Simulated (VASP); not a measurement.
# BiTe (R-3m) in VASP: notebook

The runs below take BiTe through electric field gradients, with PBEsol, r2SCAN.

All numbers are computed with VASP 6.6.1; they aren't measurements. Logs are shortened: lines on timing, memory, paths and dates and some standing lists are left out, and cuts for length are marked.

## 1. The cell of the first run

It takes space group R-3m (No. 166, trigonal). Conventional cell: a = 4.909 Å, b = 4.909 Å, c = 10.083 Å, α = 90.00°, β = 90.00°, γ = 120.00°. Within 4.4 Å of Bi (site symmetry -3m) lie 6 Te at 3.30 Å and 6 Bi at 4.40 Å. Within 4.4 Å of Te (site symmetry -3m) lie 6 Bi at 3.30 Å and 6 Te at 4.40 Å.

## 2. Electric field gradients, PBEsol

INCAR reads:

```
PREC     = Accurate       # precision mode
ENCUT    = 520            # plane-wave cutoff, eV
EDIFF    = 1E-8           # SCF threshold, eV
ISMEAR   = -1             # smearing method
SIGMA    = 0.03           # smearing width, eV
LREAL    = False          # projectors in reciprocal space
LASPH    = True           # aspherical terms in the spheres
NELM     = 60             # most SCF steps
ALGO     = Normal         # electronic algorithm
ISIF     = 2              # what is computed and relaxed
LWAVE    = False          # write WAVECAR
LCHARG   = False          # write CHGCAR
GGA      = PS             # functional
LEFG     = True         
NBANDS   = 18             # bands
```

KPOINTS reads:

```
Automatic mesh
0
Gamma
  11 11 11
```

POSCAR reads:

```
BiTe
1.0
    2.4545891627      1.4171577138      3.3609455389
   -2.4545891627      1.4171577138      3.3609455389
    0.0000000000     -2.8343154277      3.3609455389
Bi Te
1 1
Direct
    0.5000000000      0.5000000000      0.5000000000
    0.0000000000      0.0000000000      0.0000000000
```

Potentials or basis: VASP PAW PBE potentials, release 64 (Bi_d, Te).

Run with:

```
$ cat potpaw_PBE.64/Bi_d/POTCAR potpaw_PBE.64/Te/POTCAR > POTCAR
$ mpirun -np 1 vasp_std > vasp.out
```

OUTCAR:

```text
PREC = Accurate
   ENCUT = 520
   EDIFF = 1E-8
   ISMEAR = -1
   LREAL = False
   LASPH = True
   NELM = 60
   ISIF = 2
   GGA = PS

 ion  position               nearest neighbor table
   1  0.500  0.500  0.500-   2 3.30   2 3.30   2 3.30   2 3.30   2 3.30   2 3.30
   2  0.000  0.000  0.000-   1 3.30   1 3.30   1 3.30   1 3.30   1 3.30   1 3.30

  LATTYP: Found a trigonal (rhomboedric) cell.
 ALAT       =     4.3965098497
 COS(alpha) =     0.3765932224

  Lattice vectors:

 A1 = (   2.4545891627,   1.4171577138,   3.3609455389)
 A2 = (  -2.4545891627,   1.4171577138,   3.3609455389)
 A3 = (   0.0000000000,  -2.8343154277,   3.3609455389)

Analysis of symmetry for initial positions (statically):
=====================================================================
 Subroutine PRICEL returns:
 Original cell was already a primitive cell.

 Routine SETGRP: Setting up the symmetry group for a
 trigonal (rhombohedral) supercell.

 Subroutine GETGRP returns: Found 12 space group operations
 (whereof 12 operations were pure point group operations)
 out of a pool of 12 trial point group operations.

The static configuration has the point symmetry D_3d.

Analysis of symmetry for dynamics (positions and initial velocities):
=====================================================================
 Subroutine PRICEL returns:
 Original cell was already a primitive cell.

 Routine SETGRP: Setting up the symmetry group for a
 trigonal (rhombohedral) supercell.

 Subroutine GETGRP returns: Found 12 space group operations
 (whereof 12 operations were pure point group operations)
 out of a pool of 12 trial point group operations.

The dynamic configuration has the point symmetry D_3d.

 Subroutine INISYM returns: Found 12 space group operations
 (whereof 12 operations are pure point group operations),
 and found     1 'primitive' translations

----------------------------------------------------------------------------------------

                                     Primitive cell

  volume of cell :      70.1471

  direct lattice vectors                    reciprocal lattice vectors
     2.454589163  1.417157714  3.360945539     0.203700076  0.117606294  0.099178439
    -2.454589163  1.417157714  3.360945539    -0.203700076  0.117606294  0.099178439
     0.000000000 -2.834315428  3.360945539     0.000000000 -0.235212588  0.099178439

  length of vectors
     4.396509850  4.396509850  4.396509850     0.255267163  0.255267163  0.255267163

  position of ions in fractional coordinates (direct lattice)
     0.500000000  0.500000000  0.500000000
     0.000000000  0.000000000  0.000000000

  ion indices of the primitive-cell ions
   primitive index   ion index
                 1           1
                 2           2

----------------------------------------------------------------------------------------

 KPOINTS: Automatic mesh

Automatic generation of k-mesh.
 Grid dimensions read from file:
 generate k-points for:   11   11   11

 Generating k-lattice:

  Cartesian coordinates                     Fractional coordinates (reciprocal lattice)
     0.018518189  0.010691481  0.009016222     0.090909091 -0.000000000 -0.000000000
    -0.018518189  0.010691481  0.009016222    -0.000000000  0.090909091 -0.000000000
     0.000000000 -0.021382963  0.009016222    -0.000000000 -0.000000000  0.090909091

  Length of vectors
     0.023206106  0.023206106  0.023206106

  Shift w.r.t. Gamma in fractional coordinates (k-lattice)
     0.000000000  0.000000000  0.000000000

 Subroutine IBZKPT returns following result:
 ===========================================

 Found    146 irreducible k-points:

 Following reciprocal coordinates:
            Coordinates               Weight
  0.000000  0.000000  0.000000      1.000000
  0.090909  0.000000  0.000000      6.000000
  0.181818  0.000000  0.000000      6.000000
  0.272727  0.000000  0.000000      6.000000
  0.363636  0.000000  0.000000      6.000000
  0.454545  0.000000  0.000000      6.000000
[... 16 lines left out ...]
 -0.272727  0.181818 -0.000000     12.000000
 -0.181818  0.181818  0.000000      6.000000
 [... further k-points ...]
   k-points           NKPTS =    146   k-points in BZ     NKDIM =    146   number of bands    NBANDS=     18
   number of dos      NEDOS =    301   number of ions     NIONS =      2
   total plane-waves  NPLWV =  46656
   dimension x,y,z NGX =    36 NGY =   36 NGZ =   36
   dimension x,y,z NGXF=    72 NGYF=   72 NGZF=   72
   ions per type =               1   1
   NGX,Y,Z   is equivalent  to a cutoff of  13.61, 13.61, 13.61 a.u.
   NGXF,Y,Z  is equivalent  to a cutoff of  27.23, 27.23, 27.23 a.u.
 SYSTEM =  unknown system
   PREC   = accura    normal or accurate (medium, high low for compatibility)
   ISTART =      0    job   : 0-new  1-cont  2-samecut
   ICHARG =      2    charge: 1-file 2-atom 10-const
   ISPIN  =      1    spin polarized calculation?
   LNONCOLLINEAR =      F non collinear calculations
   LSORBIT =      F    spin-orbit coupling
   LASPH  =      T    aspherical Exc in radial PAW
   ENCUT  =  520.0 eV  38.22 Ry    6.18 a.u.   8.17  8.17  8.17*2*pi/ulx,y,z
   NELM   =     60;   NELMIN=  2; NELMDL= -5     # of ELM steps
   EDIFF  = 0.1E-07   stopping-criterion for ELM
   LREAL  =      F    real-space projection
   EDIFFG = 0.1E-06   stopping-criterion for IOM
   NSW    =      0    number of steps for IOM
   IBRION =     -1    ionic relax: 0-MD 1-quasi-New 2-CG
   NFREE  =      0    steps in history (QN), initial steepest desc. (CG)
   ISIF   =      2    stress and relaxation
   ISYM   =      2    0-nonsym 1-usesym 2-fastsym
   POTIM  = 0.5000    time-step for ionic-motion
   TEBEG  =    0.0;   TEEND  =   0.0 temperature during run
   PSTRESS=    0.0 pullay stress
   NELECT =      21.0000    total number of electrons
   NUPDOWN=      -1.0000    fix difference up-down
   EMIN   =  10.00;   EMAX   =-10.00  energy-range for DOS
   EFERMI =   0.00;   METHOD = LEGACY
   ISMEAR =    -1;   SIGMA  =   0.03  broadening in eV -4-tet -1-fermi 0-gaus
   EFERMI_NEDOS =   21; number of points for ismear=-14 and -15
   IALGO  =     38    algorithm
   IMIX   =      4    mixing-type and parameters
     AMIX     =   0.40;   BMIX     =  1.00
     AMIX_MAG =   1.60;   BMIX_MAG =  1.00
  volume/ion in A,a.u.               =      35.07       236.69
  Fermi-wavevector in a.u.,A,eV,Ry     =   1.095161  2.069554 16.318527  1.199378
  Thomas-Fermi vector in A             =   2.231480
   LORBIT       =      0    0 simple, 1 ext, 2 COOP (PROOUT), +10 PAW based schemes
   GGA     = PS    functional components
   LHFCALC =     F    Hartree Fock is set to
   AEXX    =    0.0000 exact exchange contribution
   IVDW    =     0    specifies the selected vdW correction
   LEPSILON=     F    determine dielectric tensor
   LRPA    =     F    only Hartree local field effects (RPA)
 non-spin polarized calculation
  energy-cutoff  :      520.00
  volume of cell :       70.15
 maximum number of plane-waves:      1904
 NGX is ok and might be reduce to    36

 number of electron      21.0000000 magnetization

 Free energy of the ion-electron system (eV)
  ---------------------------------------------------
  ext. energy  EPLUGINS =         0.00000000
  ---------------------------------------------------
  free energy    TOTEN  =        -7.93071577 eV

  energy without entropy =       -7.92724505  energy(sigma->0) =       -7.92898041

 E-fermi :   6.0376     XC(G=0):  -9.4597

 val. band max:        6.0206349071   @ k =   0.3636   0.3636   0.2727
 cond. band min:       6.0434205462   @ k =   0.3636   0.0000   0.0000
 fundamental gap:      0.0227856391
 Fermi energy:         6.0376203492

 k-point     1 :       0.0000    0.0000    0.0000
  band No.  band energies     occupation
      1     -17.0783      2.00000
      2     -17.0783      2.00000
      3     -17.0671      2.00000
      4     -17.0671      2.00000
      5     -17.0549      2.00000
      6      -7.1853      2.00000
[... 10 lines left out ...]
     17      12.6555      0.00000
     18      12.8942      0.00000
[... 463 lines left out ...]
 k-point    24 :      -0.1818    0.1818    0.0000
  band No.  band energies     occupation
      1     -17.0782      2.00000
      2     -17.0768      2.00000
      3     -17.0681      2.00000
      4     -17.0651      2.00000
      5     -17.0537      2.00000
      6      -6.5104      2.00000
[... 10 lines left out ...]
     17      13.5592      0.00000
     18      14.4277      0.00000

 [... further k-points ...]

------------------------ aborting loop because EDIFF is reached ----------------------------------------

  FORCE on cell =-STRESS in cart. coord.  units (eV):
  Direction    XX          YY          ZZ          XY          YZ          ZX
  --------------------------------------------------------------------------------------
  -------------------------------------------------------------------------------------
  Total       -1.8902307     -1.8902307     -1.5528648      0.0000000      0.0000000      0.0000000
  in kB      -43.1733431    -43.1733431    -35.4678205      0.0000000      0.0000000      0.0000000
  external PRESSURE =     -40.6048355 kB  Pullay stress =       0.0000000 kB

 VOLUME and BASIS-vectors are now :
 -----------------------------------------------------------------------------
  energy-cutoff  :      520.00
  volume of cell :       70.15
      direct lattice vectors                 reciprocal lattice vectors
     2.454589163  1.417157714  3.360945539     0.203700076  0.117606294  0.099178439
    -2.454589163  1.417157714  3.360945539    -0.203700076  0.117606294  0.099178439
     0.000000000 -2.834315428  3.360945539     0.000000000 -0.235212588  0.099178439

 POSITION                                       TOTAL-FORCE (eV/Angst)
 -----------------------------------------------------------------------------------
      0.00000     -0.00000      5.04142         0.000000      0.000000     -0.000000
      0.00000      0.00000      0.00000         0.000000      0.000000      0.000000
 -----------------------------------------------------------------------------------
    total drift:                               -0.000000     -0.000000      0.000000

  FREE ENERGIE OF THE ION-ELECTRON SYSTEM (eV)
  ---------------------------------------------------
  free  energy   TOTEN  =        -7.9307157700 eV

  energy  without entropy=       -7.9272450484  energy(sigma->0) =       -7.92898041

 Electric field gradients (V/A^2)
---------------------------------------------------------------------
 ion       V_xx      V_yy      V_zz      V_xy      V_xz      V_yz
---------------------------------------------------------------------
   1      66.901    66.901  -133.802    -0.000     0.000     0.000
   2      66.111    66.111  -132.222     0.000    -0.000     0.000
---------------------------------------------------------------------

 Electric field gradients after diagonalization (V/A^2)
 (convention: |V_zz| > |V_xx| > |V_yy|)
----------------------------------------------------------------------
 ion       V_xx      V_yy      V_zz     asymmetry (V_yy - V_xx)/ V_zz
----------------------------------------------------------------------
   1      66.901    66.901  -133.802       0.000
   2      66.111    66.111  -132.222       0.000
----------------------------------------------------------------------

           NMR quadrupolar parameters

 Cq : quadrupolar parameter    Cq=e*Q*V_zz/h
 eta: asymmetry parameters     (V_yy - V_xx)/ V_zz
 Q  : nuclear electric quadrupole moment in mb (millibarn)
----------------------------------------------------------------------
 ion       Cq(MHz)       eta       Q (mb)
----------------------------------------------------------------------
   1      -0.324       0.000       1.000
   2      -0.320       0.000       1.000
----------------------------------------------------------------------
```

Run time: 80 s. Hardware: 1 thread of Intel Xeon 6975P-C (Granite Rapids), shared host; peak memory 0.33 GiB.

What came out:

```
Free energy                             : -7.9307 eV
Pressure                                : -4.1 GPa
Band gap on the k mesh                  : zero (an odd number of electrons rules out a gap without spin polarisation)
Largest electric field gradient by atom : Bi -133.8; Te -132.2 V/Å²
```

Electric field gradients, principal values (V/Å²):
| atom | least | middle | greatest (by size) |
| --- | --- | --- | --- |
| 1 Bi | 66.901 | 66.901 | -133.802 |
| 2 Te | 66.111 | 66.111 | -132.222 |

Caveat: the cell stands under tension; without QUAD_EFG the Cq values of the log hold for a quadrupole moment of 1 mb, not for the nuclei; the PAW data sets were made with another functional, which shifts forces and pressure a little; spin-orbit coupling is left out, which moves the levels of the heavy elements; an odd number of electrons without spin polarisation forces a metal; a magnetic or distorted state may lie lower.

## 3. Electric field gradients, r2SCAN (33.05 Å³/atom)

This run uses another cell than the first one, of 33.05 Å³/atom.

POSCAR reads:

```
BiTe
1.0
    2.4064474992      1.3893631114      3.2950275793
   -2.4064474992      1.3893631114      3.2950275793
    0.0000000000     -2.7787262229      3.2950275793
Bi Te
1 1
Direct
    0.5000000000      0.5000000000      0.5000000000
    0.0000000000      0.0000000000      0.0000000000
```

INCAR.step1 reads:

```
PREC = Accurate
ENCUT = 520
ISMEAR = -1
SIGMA = 0.03
LREAL = F
LASPH = T
NELM = 100
NBANDS = 18
GGA = PE
ALGO = Normal
EDIFF = 1E-4
LWAVE = T
LCHARG = F
```

INCAR.step2 reads:

```
PREC = Accurate
ENCUT = 520
EDIFF = 1E-8
ISMEAR = -1
SIGMA = 0.03
LREAL = F
LASPH = T
NELM = 100
ALGO = Normal
ISIF = 2
LWAVE = F
LCHARG = F
METAGGA = R2SCAN
LMIXTAU = T
LEFG = T
NBANDS = 18
ISTART = 1
```

KPOINTS is that of step 2.

Potentials or basis: VASP PAW PBE potentials, release 64 (Bi_d, Te).

Run with:

```
$ cat potpaw_PBE.64/Bi_d/POTCAR potpaw_PBE.64/Te/POTCAR > POTCAR
$ cp INCAR.step1 INCAR
$ mpirun -np 1 vasp_std > vasp.out
$ cp INCAR.step2 INCAR
$ mpirun -np 1 vasp_std > vasp.out
```

OUTCAR:

```text
PREC = Accurate
   ENCUT = 520
   EDIFF = 1E-8
   ISMEAR = -1
   LREAL = F
   LASPH = T
   NELM = 100
   ISIF = 2
   METAGGA = R2SCAN
   ISTART = 1

 ion  position               nearest neighbor table
   1  0.500  0.500  0.500-   2 3.23   2 3.23   2 3.23   2 3.23   2 3.23   2 3.23
   2  0.000  0.000  0.000-   1 3.23   1 3.23   1 3.23   1 3.23   1 3.23   1 3.23

  LATTYP: Found a trigonal (rhomboedric) cell.
 ALAT       =     4.3102814491
 COS(alpha) =     0.3765932224

  Lattice vectors:

 A1 = (   2.4064474992,   1.3893631114,   3.2950275793)
 A2 = (  -2.4064474992,   1.3893631114,   3.2950275793)
[... 716 lines left out ...]
  free  energy   TOTEN  =       -84.0406972465 eV

  energy  without entropy=      -84.0377153942  energy(sigma->0) =      -84.03920632

 Electric field gradients (V/A^2)
---------------------------------------------------------------------
 ion       V_xx      V_yy      V_zz      V_xy      V_xz      V_yz
---------------------------------------------------------------------
   1      97.741    97.741  -195.482     0.000    -0.000     0.000
   2      70.693    70.693  -141.386    -0.000    -0.000     0.000
---------------------------------------------------------------------

 Electric field gradients after diagonalization (V/A^2)
 (convention: |V_zz| > |V_xx| > |V_yy|)
----------------------------------------------------------------------
 ion       V_xx      V_yy      V_zz     asymmetry (V_yy - V_xx)/ V_zz
----------------------------------------------------------------------
   1      97.741    97.741  -195.482       0.000
   2      70.693    70.693  -141.386       0.000
----------------------------------------------------------------------

           NMR quadrupolar parameters

 Cq : quadrupolar parameter    Cq=e*Q*V_zz/h
 eta: asymmetry parameters     (V_yy - V_xx)/ V_zz
 Q  : nuclear electric quadrupole moment in mb (millibarn)
----------------------------------------------------------------------
 ion       Cq(MHz)       eta       Q (mb)
----------------------------------------------------------------------
   1      -0.473       0.000       1.000
   2      -0.342       0.000       1.000
----------------------------------------------------------------------
```

OUTCAR.step1:

```text
PREC = Accurate
   ENCUT = 520
   ISMEAR = -1
   LREAL = F
   LASPH = T
   NELM = 100
[... 723 lines left out ...]
 -----------------------------------------------------------------------------------
      0.00000     -0.00000      4.94254         0.000000      0.000000     -0.000000
      0.00000      0.00000      0.00000        -0.000000     -0.000000      0.000000
 -----------------------------------------------------------------------------------
    total drift:                               -0.000000      0.000000     -0.000000

  FREE ENERGIE OF THE ION-ELECTRON SYSTEM (eV)
  ---------------------------------------------------
  free  energy   TOTEN  =        -7.1817807406 eV

  energy  without entropy=       -7.1783345105  energy(sigma->0) =       -7.18005763
```

OSZICAR.step1:

```text
N       E                     dE             d eps       ncg     rms          rms(c)
DAV:   1     0.158914388616E+03    0.15891E+03   -0.99669E+03  5256   0.113E+03
DAV:   2     0.496323278829E+01   -0.15395E+03   -0.15006E+03  5568   0.309E+02
DAV:   3    -0.687471640906E+01   -0.11838E+02   -0.11716E+02  6526   0.888E+01
DAV:   4    -0.720639832901E+01   -0.33168E+00   -0.33127E+00  6688   0.157E+01
DAV:   5    -0.721794753680E+01   -0.11549E-01   -0.11548E-01  7094   0.274E+00    0.608E+00
DAV:   6    -0.717815284358E+01    0.39795E-01   -0.13010E-01  7572   0.216E+00    0.376E+00
DAV:   7    -0.718186135014E+01   -0.37085E-02   -0.34851E-02  6302   0.938E-01    0.667E-01
DAV:   8    -0.718164836315E+01    0.21299E-03   -0.54925E-03  6538   0.498E-01    0.147E-01
DAV:   9    -0.718178079098E+01   -0.13243E-03   -0.51116E-04  6098   0.140E-01    0.501E-02
DAV:  10    -0.718178074061E+01    0.50373E-07   -0.20653E-05  3092   0.297E-02
   1 F= -.71817807E+01 E0= -.71800576E+01  d E =-.344623E-02
```

Wall time 3.1 min (1 thread of Intel Xeon 6975P-C (Granite Rapids), shared host); peak memory 0.31 GiB.

Results:

| Quantity | Value |
| --- | --- |
| Free energy | -84.0407 eV |
| Pressure | 0.2 GPa |
| Band gap on the k mesh | zero (an odd number of electrons rules out a gap without spin polarisation) |
| Largest electric field gradient by atom | Bi -195.5; Te -141.4 V/Å² |

Electric field gradients, principal values (V/Å²):
| atom | least | middle | greatest (by size) |
| --- | --- | --- | --- |
| 1 Bi | 97.741 | 97.741 | -195.482 |
| 2 Te | 70.693 | 70.693 | -141.386 |

Caveat: without QUAD_EFG the Cq values of the log hold for a quadrupole moment of 1 mb, not for the nuclei; the PAW data sets were made with another functional, which shifts forces and pressure a little; spin-orbit coupling is left out, which moves the levels of the heavy elements; an odd number of electrons without spin polarisation forces a metal; a magnetic or distorted state may lie lower.

(Part 1 of 2 ends here.)

The gap in the log of VASP goes by the Fermi energy; the results here count the filled bands.